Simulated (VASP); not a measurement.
BeTe3, 4 atoms in the cell. It takes space group P-6m2 (No. 187, hexagonal). The conventional cell has a = 3.684 Å, b = 3.684 Å, c = 8.658 Å, α = 90.00°, β = 90.00°, γ = 120.00°. Within 3.4 Å of Be (site symmetry -6m2) lie 6 Te at 2.60 Å. Te (site symmetry -6m2) has 12 Te at 3.55 to 3.68 Å and 2 Be at 4.33 Å within 4.7 Å. Within 3.4 Å of Te (site symmetry 3m) lie 3 Be at 2.60 Å and 1 Te at 2.98 Å. The cell was generated, and may not be a known phase.

| Item | Value |
| --- | --- |
| Program | VASP 6.6.1 |
| Task | single point |
| Functional | PBE |
| Potentials or basis | VASP PAW PBE potentials, release 64 (Be, Te) |
| Cutoff | 520 eV |
| k mesh | 12 × 12 × 6 |
| Occupations | gaussian, width 0.1 eV |
| Spin | no spin polarisation |
| Dipole correction | no |
| Further INCAR settings | ALGO = Normal; EDIFF = 1e-06; NBANDS = 18 |

Potentials or basis: VASP PAW PBE potentials, release 64 (Be, Te).

Launch:

```bash
$ cat potpaw_PBE.64/Be/POTCAR potpaw_PBE.64/Te/POTCAR > POTCAR
$ mpirun -np 1 vasp_std > vasp.out
```

Hardware: 1 thread of Intel Xeon 8481C, with other jobs on the host.

**Question.** How long does it take, and how much memory?

**Answer.** Wall time 56 s on 1 thread of Intel Xeon 8481C, on a shared host, peak memory 0.29 GiB. Counts: scf iterations 12, k points 76.
